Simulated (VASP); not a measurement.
# YTl4 (Im-3m) in VASP: single point with PBE

Aim: the single point of YTl4 with PBE.

All numbers are computed with VASP 6.6.1; they aren't measurements. Logs are shortened: lines on timing, memory, paths and dates and some standing lists are left out, and cuts for length are marked.

### Step 1. The cell of the first run

It takes space group Im-3m (No. 229, cubic). The conventional cell has a = 7.186 Å, b = 7.186 Å, c = 7.186 Å, α = 90.00°, β = 90.00°, γ = 90.00°. Within 4.1 Å of Y (site symmetry m-3m) lie 8 Tl at 3.11 Å. Tl (site symmetry -3m) has 2 Y at 3.11 Å and 6 Tl at 3.59 Å within 4.1 Å.

The cell was generated, and may not be a known phase.

### Step 2. Single point, PBE

The input, INCAR:

```
SYSTEM = YTl4
  PREC = Accurate
  ENCUT = 500
  EDIFF = 1E-6
  ISMEAR = 0
  SIGMA = 0.2
  LREAL = .False.
  LASPH = .True.
  NELM = 120
  ALGO = Normal
  ISIF = 2
  LWAVE = .False.
  LCHARG = .False.
  GGA = PE
  NBANDS = 40
  GGA_COMPAT = .False.
```

The input, KPOINTS:

```
Automatic mesh
0
Gamma
  4 4 4
  0 0 0
```

The input, POSCAR:

```
YTl4
1.0
   -3.5930779086      3.5930779086      3.5930779086
    3.5930779086     -3.5930779086      3.5930779086
    3.5930779086      3.5930779086     -3.5930779086
Y Tl
1 4
Direct
    0.0000000000      0.0000000000      0.0000000000
    0.0000000000      0.0000000000      0.5000000000
    0.0000000000      0.5000000000      0.0000000000
    0.5000000000      0.0000000000      0.0000000000
    0.5000000000      0.5000000000      0.5000000000
```

Potentials or basis: VASP PAW PBE potentials, release 64 (Y_sv, Tl_d).

On the command line:

```
cat potpaw_PBE.64/Y_sv/POTCAR potpaw_PBE.64/Tl_d/POTCAR > POTCAR
mpirun -np 1 vasp_std > vasp.out
```

OUTCAR:

```text
SYSTEM = YTl4
   PREC = Accurate
   ENCUT = 500
   EDIFF = 1E-6
   ISMEAR = 0
   LREAL = .False.
   LASPH = .True.
   NELM = 120
   ISIF = 2
   GGA = PE

 ion  position               nearest neighbor table
   1  0.000  0.000  0.000-   2 3.11   3 3.11   4 3.11   5 3.11   2 3.11   3 3.11   4 3.11   5 3.11

   2  0.000  0.000  0.500-   1 3.11   1 3.11   4 3.59   5 3.59   3 3.59   3 3.59   4 3.59   5 3.59

   3  0.000  0.500  0.000-   1 3.11   1 3.11   4 3.59   5 3.59   2 3.59   2 3.59   5 3.59   4 3.59

   4  0.500  0.000  0.000-   1 3.11   1 3.11   3 3.59   5 3.59   5 3.59   2 3.59   2 3.59   3 3.59

   5  0.500  0.500  0.500-   1 3.11   1 3.11   3 3.59   4 3.59   4 3.59   3 3.59   2 3.59   2 3.59

  LATTYP: Found a body centered cubic cell.
 ALAT       =     7.1861558172

  Lattice vectors:

 A1 = (  -3.5930779086,   3.5930779086,   3.5930779086)
 A2 = (   3.5930779086,  -3.5930779086,   3.5930779086)
 A3 = (   3.5930779086,   3.5930779086,  -3.5930779086)

Analysis of symmetry for initial positions (statically):
=====================================================================
 Subroutine PRICEL returns:
 Original cell was already a primitive cell.

 Routine SETGRP: Setting up the symmetry group for a
 body centered cubic supercell.

 Subroutine GETGRP returns: Found 48 space group operations
 (whereof 48 operations were pure point group operations)
 out of a pool of 48 trial point group operations.

The static configuration has the point symmetry O_h .

Analysis of symmetry for dynamics (positions and initial velocities):
=====================================================================
 Subroutine PRICEL returns:
 Original cell was already a primitive cell.

 Routine SETGRP: Setting up the symmetry group for a
 body centered cubic supercell.

 Subroutine GETGRP returns: Found 48 space group operations
 (whereof 48 operations were pure point group operations)
 out of a pool of 48 trial point group operations.

The dynamic configuration has the point symmetry O_h .

 Subroutine INISYM returns: Found 48 space group operations
 (whereof 48 operations are pure point group operations),
 and found     1 'primitive' translations

----------------------------------------------------------------------------------------

                                     Primitive cell

  volume of cell :     185.5495

  direct lattice vectors                    reciprocal lattice vectors
    -3.593077909  3.593077909  3.593077909     0.000000000  0.139156459  0.139156459
     3.593077909 -3.593077909  3.593077909     0.139156459  0.000000000  0.139156459
     3.593077909  3.593077909 -3.593077909     0.139156459  0.139156459  0.000000000

  length of vectors
     6.223393493  6.223393493  6.223393493     0.196796952  0.196796952  0.196796952

  position of ions in fractional coordinates (direct lattice)
     0.000000000  0.000000000  0.000000000
     0.000000000  0.000000000  0.500000000
     0.000000000  0.500000000  0.000000000
     0.500000000  0.000000000  0.000000000
     0.500000000  0.500000000  0.500000000

  ion indices of the primitive-cell ions
   primitive index   ion index
                 1           1
                 2           2
                 3           3
                 4           4
                 5           5

----------------------------------------------------------------------------------------

 KPOINTS: Automatic mesh

Automatic generation of k-mesh.
 Grid dimensions read from file:
 generate k-points for:    4    4    4

 Generating k-lattice:

  Cartesian coordinates                     Fractional coordinates (reciprocal lattice)
     0.000000000  0.034789115  0.034789115     0.250000000  0.000000000  0.000000000
     0.034789115  0.000000000  0.034789115     0.000000000  0.250000000  0.000000000
     0.034789115  0.034789115  0.000000000     0.000000000  0.000000000  0.250000000

  Length of vectors
     0.049199238  0.049199238  0.049199238

  Shift w.r.t. Gamma in fractional coordinates (k-lattice)
     0.000000000  0.000000000  0.000000000

 Subroutine IBZKPT returns following result:
 ===========================================

 Found      8 irreducible k-points:

 Following reciprocal coordinates:
            Coordinates               Weight
  0.000000  0.000000  0.000000      1.000000
  0.250000  0.000000  0.000000     12.000000
  0.500000  0.000000  0.000000      6.000000
  0.250000  0.250000  0.000000     24.000000
  0.250000  0.250000  0.250000      2.000000
 -0.250000  0.250000  0.250000      6.000000
  0.500000  0.500000  0.250000     12.000000
  0.500000  0.500000  0.500000      1.000000
   k-points           NKPTS =      8   k-points in BZ     NKDIM =      8   number of bands    NBANDS=     40
   number of dos      NEDOS =    301   number of ions     NIONS =      5
   total plane-waves  NPLWV = 110592
   dimension x,y,z NGX =    48 NGY =   48 NGZ =   48
   dimension x,y,z NGXF=    96 NGYF=   96 NGZF=   96
   ions per type =               1   4
   NGX,Y,Z   is equivalent  to a cutoff of  12.82, 12.82, 12.82 a.u.
   NGXF,Y,Z  is equivalent  to a cutoff of  25.64, 25.64, 25.64 a.u.
 SYSTEM =  YTl4
   PREC   = accura    normal or accurate (medium, high low for compatibility)
   ISTART =      0    job   : 0-new  1-cont  2-samecut
   ICHARG =      2    charge: 1-file 2-atom 10-const
   ISPIN  =      1    spin polarized calculation?
   LNONCOLLINEAR =      F non collinear calculations
   LSORBIT =      F    spin-orbit coupling
   LASPH  =      T    aspherical Exc in radial PAW
   ENCUT  =  500.0 eV  36.75 Ry    6.06 a.u.  11.35 11.35 11.35*2*pi/ulx,y,z
   NELM   =    120;   NELMIN=  2; NELMDL= -5     # of ELM steps
   EDIFF  = 0.1E-05   stopping-criterion for ELM
   LREAL  =      F    real-space projection
   EDIFFG = 0.1E-04   stopping-criterion for IOM
   NSW    =      0    number of steps for IOM
   IBRION =     -1    ionic relax: 0-MD 1-quasi-New 2-CG
   NFREE  =      0    steps in history (QN), initial steepest desc. (CG)
   ISIF   =      2    stress and relaxation
   ISYM   =      2    0-nonsym 1-usesym 2-fastsym
   POTIM  = 0.5000    time-step for ionic-motion
   TEBEG  =    0.0;   TEEND  =   0.0 temperature during run
   PSTRESS=    0.0 pullay stress
   NELECT =      63.0000    total number of electrons
   NUPDOWN=      -1.0000    fix difference up-down
   EMIN   =  10.00;   EMAX   =-10.00  energy-range for DOS
   EFERMI =   0.00;   METHOD = LEGACY
   ISMEAR =     0;   SIGMA  =   0.20  broadening in eV -4-tet -1-fermi 0-gaus
   EFERMI_NEDOS =   21; number of points for ismear=-14 and -15
   IALGO  =     38    algorithm
   IMIX   =      4    mixing-type and parameters
     AMIX     =   0.40;   BMIX     =  1.00
     AMIX_MAG =   1.60;   BMIX_MAG =  1.00
  volume/ion in A,a.u.               =      37.11       250.43
  Fermi-wavevector in a.u.,A,eV,Ry     =   1.142094  2.158244 17.747139  1.304378
  Thomas-Fermi vector in A             =   2.278792
   LORBIT       =      0    0 simple, 1 ext, 2 COOP (PROOUT), +10 PAW based schemes
   GGA     = PE    functional components
   LHFCALC =     F    Hartree Fock is set to
   AEXX    =    0.0000 exact exchange contribution
   IVDW    =     0    specifies the selected vdW correction
   LEPSILON=     F    determine dielectric tensor
   LRPA    =     F    only Hartree local field effects (RPA)
 non-spin polarized calculation
 Gauss-broadening in eV      SIGMA  =   0.20
  energy-cutoff  :      500.00
  volume of cell :      185.55
 maximum number of plane-waves:      4738
 NGX is ok and might be reduce to    48

 number of electron      62.9999980 magnetization

 Free energy of the ion-electron system (eV)
  ---------------------------------------------------
  ext. energy  EPLUGINS =         0.00000000
  ---------------------------------------------------
  free energy    TOTEN  =       -14.67156781 eV

  energy without entropy =      -14.51192382  energy(sigma->0) =      -14.59174582

 E-fermi :   3.5992     XC(G=0):  -8.7295

 val. band max:        3.5819645736   @ k =   0.2500   0.2500   0.0000
 cond. band min:       3.6093207851   @ k =   0.0000   0.0000   0.0000
 fundamental gap:      0.0273562115
 Fermi energy:         3.5991790537

 k-point     1 :       0.0000    0.0000    0.0000
  band No.  band energies     occupation
      1     -38.9355      2.00000
      2     -18.9890      2.00000
      3     -18.9890      2.00000
      4     -18.9890      2.00000
      5      -7.9510      2.00000
      6      -7.9510      2.00000
[... 32 lines left out ...]
     39       7.6301      0.00000
     40       7.8307      0.00000

 k-point     2 :       0.2500    0.0000    0.0000
  band No.  band energies     occupation
      1     -38.9353      2.00000
      2     -18.9977      2.00000
      3     -18.9935      2.00000
      4     -18.9893      2.00000
      5      -7.9205      2.00000
      6      -7.8774      2.00000
[... 32 lines left out ...]
     39       7.5803      0.00000
     40       7.7195      0.00000

 k-point     3 :       0.5000    0.0000    0.0000
  band No.  band energies     occupation
      1     -38.9352      2.00000
      2     -19.0064      2.00000
      3     -18.9979      2.00000
      4     -18.9896      2.00000
      5      -7.8730      2.00000
      6      -7.8498      2.00000
[... 32 lines left out ...]
     39       7.0711      0.00000
     40       7.5775      0.00000

 k-point     4 :       0.2500    0.2500    0.0000
  band No.  band energies     occupation
      1     -38.9352      2.00000
      2     -19.0039      2.00000
      3     -18.9980      2.00000
      4     -18.9921      2.00000
      5      -7.8603      2.00000
      6      -7.8254      2.00000
[... 32 lines left out ...]
     39       7.7086      0.00000
     40       7.8130      0.00000

 k-point     5 :       0.2500    0.2500    0.2500
  band No.  band energies     occupation
      1     -38.9352      2.00000
      2     -18.9980      2.00000
      3     -18.9980      2.00000
      4     -18.9980      2.00000
      5      -7.7615      2.00000
      6      -7.7308      2.00000
[... 32 lines left out ...]
     39       6.1079      0.00000
     40       6.1079      0.00000

 k-point     6 :      -0.2500    0.2500    0.2500
  band No.  band energies     occupation
      1     -38.9352      2.00000
      2     -18.9980      2.00000
      3     -18.9980      2.00000
      4     -18.9980      2.00000
      5      -7.9321      2.00000
      6      -7.8408      2.00000
[... 32 lines left out ...]
     39       7.9531      0.00000
     40       7.9531      0.00000

 k-point     7 :       0.5000    0.5000    0.2500
  band No.  band energies     occupation
      1     -38.9350      2.00000
      2     -19.0066      2.00000
      3     -19.0024      2.00000
      4     -18.9983      2.00000
      5      -7.8907      2.00000
      6      -7.8860      2.00000
[... 32 lines left out ...]
     39       7.4208      0.00000
     40       8.6149      0.00000

 k-point     8 :       0.5000    0.5000    0.5000
  band No.  band energies     occupation
      1     -38.9349      2.00000
      2     -19.0069      2.00000
      3     -19.0069      2.00000
      4     -19.0069      2.00000
      5      -7.9147      2.00000
      6      -7.9147      2.00000
[... 32 lines left out ...]
     39       7.6687      0.00000
     40       9.9855      0.00000

------------------------ aborting loop because EDIFF is reached ----------------------------------------

  FORCE on cell =-STRESS in cart. coord.  units (eV):
  Direction    XX          YY          ZZ          XY          YZ          ZX
  --------------------------------------------------------------------------------------
  -------------------------------------------------------------------------------------
  Total        0.2354721      0.2354721      0.2354721     -0.0000000     -0.0000000      0.0000000
  in kB        2.0332470      2.0332470      2.0332470     -0.0000000     -0.0000000      0.0000000
  external PRESSURE =       2.0332470 kB  Pullay stress =       0.0000000 kB

 VOLUME and BASIS-vectors are now :
 -----------------------------------------------------------------------------
  energy-cutoff  :      500.00
  volume of cell :      185.55
      direct lattice vectors                 reciprocal lattice vectors
    -3.593077909  3.593077909  3.593077909     0.000000000  0.139156459  0.139156459
     3.593077909 -3.593077909  3.593077909     0.139156459  0.000000000  0.139156459
     3.593077909  3.593077909 -3.593077909     0.139156459  0.139156459  0.000000000

 POSITION                                       TOTAL-FORCE (eV/Angst)
 -----------------------------------------------------------------------------------
      0.00000      0.00000      0.00000         0.000000      0.000000      0.000000
      1.79654      1.79654     -1.79654         0.000000     -0.000000      0.000000
      1.79654     -1.79654      1.79654        -0.000000      0.000000     -0.000000
     -1.79654      1.79654      1.79654        -0.000000     -0.000000      0.000000
      1.79654      1.79654      1.79654        -0.000000      0.000000      0.000000
 -----------------------------------------------------------------------------------
    total drift:                                0.000000      0.000000     -0.000000

  FREE ENERGIE OF THE ION-ELECTRON SYSTEM (eV)
  ---------------------------------------------------
  free  energy   TOTEN  =       -14.6715678122 eV

  energy  without entropy=      -14.5119238212  energy(sigma->0) =      -14.59174582
```

Run time: 71 s. Hardware: 1 thread of Intel Xeon 8481C, shared host; peak memory 0.35 GiB.

Results:

```
Free energy            : -14.6716 eV
Pressure               : 0.2 GPa
Band gap on the k mesh : zero (an odd number of electrons rules out a gap without spin polarisation)
```

Caveat: spin-orbit coupling is left out, which moves the levels of the heavy elements.

The gap in the log of VASP goes by the Fermi energy; the results here count the filled bands.